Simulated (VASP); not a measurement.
# Ga16As16H (a cell with a defect) in VASP: single point with PBE

Aim: the single point of Ga16As16H (a cell with a defect) with PBE.

Everything below comes from runs of VASP 6.6.1. Logs are shortened: lines on timing, memory, paths and dates and some standing lists are left out, and cuts for length are marked.

## Step 1: The cell of the first run

The cell holds a defect, 33 atoms: a = 9.812 Å, b = 9.812 Å, c = 9.812 Å, α = 109.47°, β = 109.47°, γ = 109.47°.

## Step 2: Single point, PBE, collinear spin

The input, INCAR:

```
PREC     = Accurate       # precision mode
ENCUT    = 400            # plane-wave cutoff, eV
EDIFF    = 1E-6           # SCF threshold, eV
ISMEAR   = 0              # smearing method
SIGMA    = 0.01           # smearing width, eV
LREAL    = Auto         
LASPH    = T              # aspherical terms in the spheres
NELM     = 200            # most SCF steps
ALGO     = Normal         # electronic algorithm
ISIF     = 2              # what is computed and relaxed
LWAVE    = F              # write WAVECAR
LCHARG   = F              # write CHGCAR
ISPIN    = 2              # spin polarisation
MAGMOM   = 0.02 0 0.01 0 0 0 0 0 0.01 0 0.01 0.02 0 0 0.02 0.02 0.01 0 0 0.01 0 0.05 0 0.01 0 0 0.01 0.01 0.01 0.01 0.01 0.01 0.04 # initial moments
LORBIT   = 11             # projections on sites
NUPDOWN  = 1.0            # fixed moment
GGA      = PE             # functional
NBANDS   = 170            # bands
GGA_COMPAT= F
```

The input, KPOINTS:

```
Automatic mesh
0
Gamma
  1 1 1
  0.25 0.25 0.25
```

The input, POSCAR:

```
Ga16As16H
1.0
   -5.6649742041      5.6649742041     -5.6649742041
    5.6649742041      5.6649742041      5.6649742041
    5.6649742041     -5.6649742041     -5.6649742041
Ga As H
16 16 1
Direct
   -0.0312661202     -0.0315015190     -0.0320016956
   -0.0040873270      0.2462810491      0.7452966931
    0.0017707261      0.5001159780      0.4995965756
   -0.0040948146      0.7458140565      0.2457615055
    0.2465144154     -0.0043059288      0.7452854673
    0.2521796825      0.2519668075      0.5120262652
    0.2521976392      0.5126002531      0.2514578606
    0.2465136163      0.7458082486     -0.0048415098
    0.5003488552      0.0015977897      0.4996118291
    0.5127401846      0.2519135430      0.2513907298
    0.5003455858      0.5001260367      0.0010649225
    0.4941530199      0.7456196785      0.7450995255
    0.7460442326     -0.0043063523      0.2457633603
    0.7460563199      0.2462871891     -0.0048301039
    0.7458255228      0.4939493786      0.7450843097
    0.7458496923      0.7456268318      0.4934385833
   -0.0055674473     -0.0058014492      0.7397050712
   -0.0035313088      0.2474184229      0.4957054265
   -0.0035273742      0.4962313153      0.2469027799
   -0.0055817897      0.7401941725     -0.0063346390
    0.2476302646     -0.0037474068      0.4956913128
    0.3125122800      0.3123083111      0.3117541006
    0.2476364593      0.4962209642     -0.0042735846
    0.2475473088      0.7476443690      0.7471147737
    0.4964461346     -0.0037683042      0.2468885864
    0.4964563508      0.2474125347     -0.0042901552
    0.5021103516      0.5018983542      0.7547440421
    0.5021409508      0.7552968426      0.5014005704
    0.7404223897     -0.0058127480     -0.0063318931
    0.7478809844      0.2473615428      0.7471316455
    0.7554332902      0.5018693439      0.5013416477
    0.7478759561      0.7476564832      0.2468333227
    0.1396352690      0.1395061469      0.1390622601
```

Potentials or basis: VASP PAW PBE potentials, release 64 (Ga_d, As, H).

Run with:

```bash
$ cat potpaw_PBE.64/Ga_d/POTCAR potpaw_PBE.64/As/POTCAR potpaw_PBE.64/H/POTCAR > POTCAR
$ mpirun -np 1 vasp_std > vasp.out
```

OUTCAR:

```text
PREC = Accurate
   ENCUT = 400
   EDIFF = 1E-6
   ISMEAR = 0
   LREAL = Auto
   LASPH = T
   NELM = 200
   ISIF = 2
   ISPIN = 2
   LORBIT = 11
   NUPDOWN = 1.0
   GGA = PE

 ion  position               nearest neighbor table
   1  0.969  0.968  0.968-  33 1.68  20 2.42  17 2.42  29 2.42
   2  0.996  0.246  0.745-  30 2.44  17 2.45  18 2.45  23 2.46
   3  0.002  0.500  0.500-  24 2.42  31 2.43  19 2.45  18 2.45
   4  0.996  0.746  0.246-  32 2.44  20 2.45  19 2.45  21 2.46
   5  0.247  0.996  0.745-  24 2.44  17 2.45  21 2.45  26 2.46
   6  0.252  0.252  0.512-  22 2.42  27 2.43  21 2.44  18 2.44
[... 24 lines left out ...]
  31  0.755  0.502  0.501-   3 2.43  10 2.43  15 2.45  16 2.45
  32  0.748  0.748  0.247-  11 2.42  16 2.43   4 2.44  13 2.44
  33  0.140  0.140  0.139-   1 1.68  22 1.70

  LATTYP: Found a body centered cubic cell.
 ALAT       =    11.3299484082

  Lattice vectors:

 A1 = (  -5.6649742041,   5.6649742041,  -5.6649742041)
 A2 = (   5.6649742041,   5.6649742041,   5.6649742041)
 A3 = (   5.6649742041,  -5.6649742041,  -5.6649742041)

Analysis of symmetry for initial positions (statically):
=====================================================================
 Subroutine PRICEL returns:
 Original cell was already a primitive cell.

 Routine SETGRP: Setting up the symmetry group for a
 body centered cubic supercell.

 Subroutine GETGRP returns: Found  1 space group operations
 (whereof  1 operations were pure point group operations)
 out of a pool of 48 trial point group operations.

The static configuration has the point symmetry C_1 .

Analysis of symmetry for dynamics (positions and initial velocities):
=====================================================================
 Subroutine PRICEL returns:
 Original cell was already a primitive cell.

 Routine SETGRP: Setting up the symmetry group for a
 body centered cubic supercell.

 Subroutine GETGRP returns: Found  1 space group operations
 (whereof  1 operations were pure point group operations)
 out of a pool of 48 trial point group operations.

The dynamic configuration has the point symmetry C_1 .

Analysis of structural, dynamic, and magnetic symmetry:
=====================================================================
 Subroutine PRICEL returns:
 Original cell was already a primitive cell.

 Routine SETGRP: Setting up the symmetry group for a
 body centered cubic supercell.

 Subroutine GETGRP returns: Found  1 space group operations
 (whereof  1 operations were pure point group operations)
 out of a pool of 48 trial point group operations.

The overall configuration has the point symmetry C_1 .

 Subroutine INISYM returns: Found  1 space group operations
 (whereof  1 operations are pure point group operations),
 and found     1 'primitive' translations

----------------------------------------------------------------------------------------

                                     Primitive cell

  volume of cell :     727.1999

  direct lattice vectors                    reciprocal lattice vectors
    -5.664974204  5.664974204 -5.664974204     0.000000000  0.088261655 -0.088261655
     5.664974204  5.664974204  5.664974204     0.088261655  0.088261655  0.000000000
     5.664974204 -5.664974204 -5.664974204     0.088261655  0.000000000 -0.088261655

  length of vectors
     9.812023145  9.812023145  9.812023145     0.124820830  0.124820830  0.124820830

  position of ions in fractional coordinates (direct lattice)
     0.968733880  0.968498481  0.967998304
     0.995912673  0.246281049  0.745296693
     0.001770726  0.500115978  0.499596576
     0.995905185  0.745814057  0.245761505
     0.246514415  0.995694071  0.745285467
     0.252179682  0.251966807  0.512026265
[... 25 lines left out ...]
     0.747875956  0.747656483  0.246833323
     0.139635269  0.139506147  0.139062260

  ion indices of the primitive-cell ions
   primitive index   ion index
                 1           1
                 2           2
                 3           3
                 4           4
                 5           5
                 6           6
[... 25 lines left out ...]
                32          32
                33          33

----------------------------------------------------------------------------------------

 KPOINTS: Automatic mesh

Automatic generation of k-mesh.
 Grid dimensions read from file:
 generate k-points for:    1    1    1

 Generating k-lattice:

  Cartesian coordinates                     Fractional coordinates (reciprocal lattice)
     0.000000000  0.088261655 -0.088261655     1.000000000  0.000000000  0.000000000
     0.088261655  0.088261655  0.000000000     0.000000000  1.000000000  0.000000000
     0.088261655  0.000000000 -0.088261655     0.000000000  0.000000000  1.000000000

  Length of vectors
     0.124820830  0.124820830  0.124820830

  Shift w.r.t. Gamma in fractional coordinates (k-lattice)
     0.250000000  0.250000000  0.250000000

 Subroutine IBZKPT returns following result:
 ===========================================

 Found      1 irreducible k-points:

 Following reciprocal coordinates:
            Coordinates               Weight
  0.250000  0.250000  0.250000      2.000000
   k-points           NKPTS =      1   k-points in BZ     NKDIM =      1   number of bands    NBANDS=    170
   number of dos      NEDOS =    301   number of ions     NIONS =     33
   total plane-waves  NPLWV = 262144
   dimension x,y,z NGX =    64 NGY =   64 NGZ =   64
   dimension x,y,z NGXF=   128 NGYF=  128 NGZF=  128
   ions per type =              16  16   1
   NGX,Y,Z   is equivalent  to a cutoff of  10.84, 10.84, 10.84 a.u.
   NGXF,Y,Z  is equivalent  to a cutoff of  21.69, 21.69, 21.69 a.u.
 SYSTEM =  unknown system
   PREC   = accura    normal or accurate (medium, high low for compatibility)
   ISTART =      0    job   : 0-new  1-cont  2-samecut
   ICHARG =      2    charge: 1-file 2-atom 10-const
   ISPIN  =      2    spin polarized calculation?
   LNONCOLLINEAR =      F non collinear calculations
   LSORBIT =      F    spin-orbit coupling
   LASPH  =      T    aspherical Exc in radial PAW
   ENCUT  =  400.0 eV  29.40 Ry    5.42 a.u.  16.00 16.00 16.00*2*pi/ulx,y,z
   NELM   =    200;   NELMIN=  2; NELMDL= -5     # of ELM steps
   EDIFF  = 0.1E-05   stopping-criterion for ELM
   LREAL  =      T    real-space projection
   EDIFFG = 0.1E-04   stopping-criterion for IOM
   NSW    =      0    number of steps for IOM
   IBRION =     -1    ionic relax: 0-MD 1-quasi-New 2-CG
   NFREE  =      0    steps in history (QN), initial steepest desc. (CG)
   ISIF   =      2    stress and relaxation
   ISYM   =      2    0-nonsym 1-usesym 2-fastsym
   POTIM  = 0.5000    time-step for ionic-motion
   TEBEG  =    0.0;   TEEND  =   0.0 temperature during run
   PSTRESS=    0.0 pullay stress
   NELECT =     289.0000    total number of electrons
   NUPDOWN=       1.0000    fix difference up-down
   EMIN   =  10.00;   EMAX   =-10.00  energy-range for DOS
   EFERMI =   0.00;   METHOD = LEGACY
   ISMEAR =     0;   SIGMA  =   0.01  broadening in eV -4-tet -1-fermi 0-gaus
   EFERMI_NEDOS =   21; number of points for ismear=-14 and -15
   IALGO  =     38    algorithm
   IMIX   =      4    mixing-type and parameters
     AMIX     =   0.40;   BMIX     =  1.00
     AMIX_MAG =   1.60;   BMIX_MAG =  1.00
  volume/ion in A,a.u.               =      22.04       148.71
  Fermi-wavevector in a.u.,A,eV,Ry     =   1.203620  2.274513 19.710786  1.448702
  Thomas-Fermi vector in A             =   2.339369
   LORBIT       =     11    0 simple, 1 ext, 2 COOP (PROOUT), +10 PAW based schemes
   GGA     = PE    functional components
   LHFCALC =     F    Hartree Fock is set to
   AEXX    =    0.0000 exact exchange contribution
   IVDW    =     0    specifies the selected vdW correction
   LEPSILON=     F    determine dielectric tensor
   LRPA    =     F    only Hartree local field effects (RPA)
 spin polarized calculation
 Gauss-broadening in eV      SIGMA  =   0.01
  energy-cutoff  :      400.00
  volume of cell :      727.20
 maximum number of plane-waves:     13172
 NGX is ok and might be reduce to    64
   NGX = 31   NGY = 31   NGZ = 31

 number of electron     289.0000001 magnetization       1.0000011

 Free energy of the ion-electron system (eV)
  ---------------------------------------------------
  ext. energy  EPLUGINS =         0.00000000
  ---------------------------------------------------
  free energy    TOTEN  =      -131.15486970 eV

  energy without entropy =     -131.15486970  energy(sigma->0) =     -131.15486970

 E-fermi :   3.3861     XC(G=0):  -9.5502

 val. band max:        4.6130708859   @ k =   0.2500   0.2500   0.2500
 cond. band min:       4.9534355039   @ k =   0.2500   0.2500   0.2500
 fundamental gap:      0.3403646179
 Fermi energy:         4.6881412375

 spin component 1

 k-point     1 :       0.2500    0.2500    0.2500
  band No.  band energies     occupation
      1     -11.0168      1.00000
      2     -11.0163      1.00000
      3     -11.0162      1.00000
      4     -11.0142      1.00000
      5     -11.0141      1.00000
      6     -11.0140      1.00000
[... 148 lines left out ...]
    155       6.0557      0.00000
    156       6.0558      0.00000
 Fermi energy:         3.3860652027

 spin component 2

 k-point     1 :       0.2500    0.2500    0.2500
  band No.  band energies     occupation
      1     -11.0149      1.00000
      2     -11.0149      1.00000
      3     -11.0147      1.00000
      4     -11.0129      1.00000
      5     -11.0128      1.00000
      6     -11.0122      1.00000
[... 148 lines left out ...]
    155       6.0769      0.00000
    156       6.0769      0.00000
 [bands above 156 left out]

------------------------ aborting loop because EDIFF is reached ----------------------------------------

  FORCE on cell =-STRESS in cart. coord.  units (eV):
  Direction    XX          YY          ZZ          XY          YZ          ZX
  --------------------------------------------------------------------------------------
  -------------------------------------------------------------------------------------
  Total       20.3748610     20.4038144     20.3792778      1.6396068     -1.6394419     -1.6209539
  in kB       44.8901892     44.9539798     44.8999204      3.6124055     -3.6120422     -3.5713091
  external PRESSURE =      44.9146965 kB  Pullay stress =       0.0000000 kB

 VOLUME and BASIS-vectors are now :
 -----------------------------------------------------------------------------
  energy-cutoff  :      400.00
  volume of cell :      727.20
      direct lattice vectors                 reciprocal lattice vectors
    -5.664974204  5.664974204 -5.664974204     0.000000000  0.088261655 -0.088261655
     5.664974204  5.664974204  5.664974204     0.088261655  0.088261655  0.000000000
     5.664974204 -5.664974204 -5.664974204     0.088261655  0.000000000 -0.088261655

 POSITION                                       TOTAL-FORCE (eV/Angst)
 -----------------------------------------------------------------------------------
      5.48235      5.49069     -5.48502         0.005879      0.004760     -0.004852
     -0.02456      2.81491     -8.46873         0.001877     -0.000248     -0.001593
      5.65331      0.01297     -0.00709         0.001009      0.000649     -0.001392
     -0.02453      8.47456     -2.80899         0.002250      0.000983     -0.000680
      8.46611      2.81506      0.02206         0.002699     -0.000434     -0.001209
      2.89941     -0.04464     -2.90182        -0.000057     -0.000633      0.000693
[... 25 lines left out ...]
      1.39706      7.07385     -1.39955        -0.001138     -0.000604     -0.001180
      0.78705      0.79354     -0.78852        -0.018640     -0.018908      0.018979
 -----------------------------------------------------------------------------------
    total drift:                               -0.042433      0.007711      0.020858

  FREE ENERGIE OF THE ION-ELECTRON SYSTEM (eV)
  ---------------------------------------------------
  free  energy   TOTEN  =      -131.1548696958 eV

  energy  without entropy=     -131.1548696958  energy(sigma->0) =     -131.15486970

 total charge

# of ion       s       p       d       tot
------------------------------------------
    1        0.912   0.834   9.995  11.741
    2        0.867   0.805   9.996  11.668
    3        0.870   0.826   9.998  11.694
    4        0.867   0.805   9.996  11.668
    5        0.867   0.805   9.996  11.668
    6        0.872   0.822  10.000  11.694
[... 25 lines left out ...]
   32        1.201   1.629   0.032   2.862
   33        0.550   0.020   0.000   0.570
--------------------------------------------------
tot         33.742  38.999 160.467 233.207

 magnetization (x)

# of ion       s       p       d       tot
------------------------------------------
    1        0.049   0.087   0.001   0.137
    2        0.001   0.001   0.000   0.002
    3        0.004   0.008   0.000   0.012
    4        0.001   0.001   0.000   0.002
    5        0.001   0.001   0.000   0.002
    6        0.003  -0.002   0.003   0.004
[... 25 lines left out ...]
   32        0.006   0.002   0.001   0.009
   33        0.005   0.008   0.000   0.013
--------------------------------------------------
tot          0.195   0.317   0.029   0.541
```

Wall time 13 min (1 thread of Intel Xeon 8259CL, shared host); peak memory 0.77 GiB.

What came out:

| Property | Result |
| --- | --- |
| Free energy | -131.1549 eV |
| Pressure | 4.5 GPa |
| Largest force | 0.033 eV/Å |
| Net moment | 1.00 μB per cell |
| Site moments | Ga +0.14, +0.00, +0.01, +0.02 (each value once); As +0.01, +0.00, +0.17 (each value once); H +0.01 μB |
| Valence electrons inside the program's atomic spheres | Ga 11.74, 11.67, 11.69 (each value once); As 2.86, 2.85 (each value once); H 0.57 |

Forces in eV/Å, atoms in the order of the input:
```
Ga   0.006  0.005 -0.005
Ga   0.002  0.000 -0.002
Ga   0.001  0.001 -0.001
Ga   0.002  0.001 -0.001
Ga   0.003  0.000 -0.001
Ga   0.000 -0.001  0.001
Ga   0.000 -0.001  0.000
Ga   0.003  0.000  0.000
Ga   0.002  0.001  0.000
Ga   0.000  0.000  0.000
Ga   0.002  0.000 -0.002
Ga   0.000 -0.002  0.001
Ga   0.002  0.001 -0.002
Ga   0.001  0.001 -0.001
Ga   0.000 -0.002  0.001
Ga   0.000 -0.002  0.001
As  -0.002  0.009  0.006
As   0.002 -0.002  0.006
As  -0.001 -0.005  0.001
As  -0.002 -0.003 -0.003
As  -0.006 -0.001 -0.003
As   0.007  0.022 -0.011
As  -0.005 -0.001 -0.004
As  -0.001  0.002  0.000
As  -0.001 -0.005  0.001
As   0.003 -0.002  0.006
As   0.003  0.001 -0.003
As   0.000  0.003  0.001
As   0.007 -0.004  0.005
As  -0.003  0.002 -0.001
As  -0.004  0.002 -0.005
As  -0.001 -0.001 -0.001
H   -0.019 -0.019  0.019
```

Caveat: the k points lie up to 0.78 Å⁻¹ apart; the total moment is fixed, so each spin has its own Fermi level and the state may be an excited one.
